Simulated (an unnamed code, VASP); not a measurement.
# One calculation of WCl6, two programs

Contents of INCAR:

```
SYSTEM = WCl6
ALGO = Normal
DIPOL = 0.5 0.5 0.667
EDIFF = 1E-6
ENCUT = 400
GGA = PE
GGA_COMPAT = .False.
IDIPOL = 3
ISIF = 2
ISMEAR = 0
IVDW = 12
LASPH = .True.
LCHARG = .True.
LDIPOL = .True.
LELF = .True.
LREAL = .False.
LVACPOTAV = .True.
LVHAR = .True.
LWAVE = .False.
NBANDS = 37
NELM = 120
NELMDL = -8
PREC = Accurate
SIGMA = 0.1
```

KPOINTS

```
k-points
0
Gamma
  3 3 1
  0 0 0
```

The input POSCAR:

```
WCl6
1.0
    8.4486369629      0.0000000000      0.0000000000
    0.0000000000      8.4486369629      0.0000000000
    0.0000000000      0.0000000000     27.2557884882
W Cl
1 6
Direct
    0.5503892916      0.7845235191      0.6715407462
    0.3303698806      0.7560116608      0.6157870747
    0.7709860305      0.8205175756      0.7186778828
    0.7000198326      0.6238727960      0.6153912405
    0.4007937459      0.9542753344      0.7178408572
    0.4706098756      0.5626370734      0.7122739733
    0.6301154809      1.0063097901      0.6199800784
```

Input for the unnamed code:

```yaml
crystal:
  lattice:
    - [8.4486369629, 0.0, 0.0]
    - [0.0, 8.4486369629, 0.0]
    - [0.0, 0.0, 27.2557884882]
  atoms:
    - { symbol: W, position: [0.5503892916, 0.7845235191, 0.6715407462] }
    - { symbol: Cl, position: [0.3303698806, 0.7560116608, 0.6157870747] }
    - { symbol: Cl, position: [0.7709860305, 0.8205175756, 0.7186778828] }
    - { symbol: Cl, position: [0.7000198326, 0.623872796, 0.6153912405] }
    - { symbol: Cl, position: [0.4007937459, 0.9542753344, 0.7178408572] }
    - { symbol: Cl, position: [0.4706098756, 0.5626370734, 0.7122739733] }
    - { symbol: Cl, position: [0.6301154809, 1.0063097901, 0.6199800784] }
basis:
  ecutwfc: 420
kpoints:
  mp_grid: { grid: [3, 3, 1] }
hamiltonian:
  xc: pbe
  dispersion: d3bj
scf:
  occupations: { method: gaussian, width: 0.1 }
output:
  forces: true
  eigenvalues: true
  write_density: true
  volumetric_format: npy
efield:
  axis: 3
  dipole_correction: true
  ramp_width: 0.04
```

Alike in both runs: task single point; functional PBE; dispersion D3(BJ); k mesh 3 × 3 × 1; occupations gaussian, width 0.1 eV; no spin polarisation.

|  | VASP | unnamed code |
| --- | --- | --- |
| version | VASP 6.6.1 | unnamed code |
| potentials or method | VASP PAW PBE potentials, release 64 (W_sv, Cl) | scalar-relativistic, plane waves, PAW |
| plane-wave cutoff (eV) | 400 | 420 |
| valence electrons in the cell | 56 | 56 |

VASP gave:

| Property | Result |
| --- | --- |
| gap on the k mesh at the Fermi level (eV) | 1.70 |
| rms of the force components (eV/Å) | 0.773 |

Question: What did the unnamed code give for the same quantities?

Answer: gap on the k mesh at the Fermi level (eV): 1.69; rms of the force components (eV/Å): 0.772.

Atom by atom the forces differ by 0.003 eV/Å (rms over components).

Neither program's run includes spin-orbit coupling.

Cost of the runs:

|  | unnamed code | VASP |
| --- | --- | --- |
| wall time | 11 s | not given |
| run on | 4 threads | 1 core |
| processor | Arm Neoverse V2 | virtual AMD Turin |
| launch command | `dft run input.yaml --threads 4 --pin off --max-ram 10240MiB --backend cpu --events-out ev --progress --plain --runs-dir out` | `mpirun -np 1 vasp_std > vasp.out` |

Each time is that of a single run on a shared host, so it is rough. A time includes anything else that the run computed. The unnamed code was a development build.
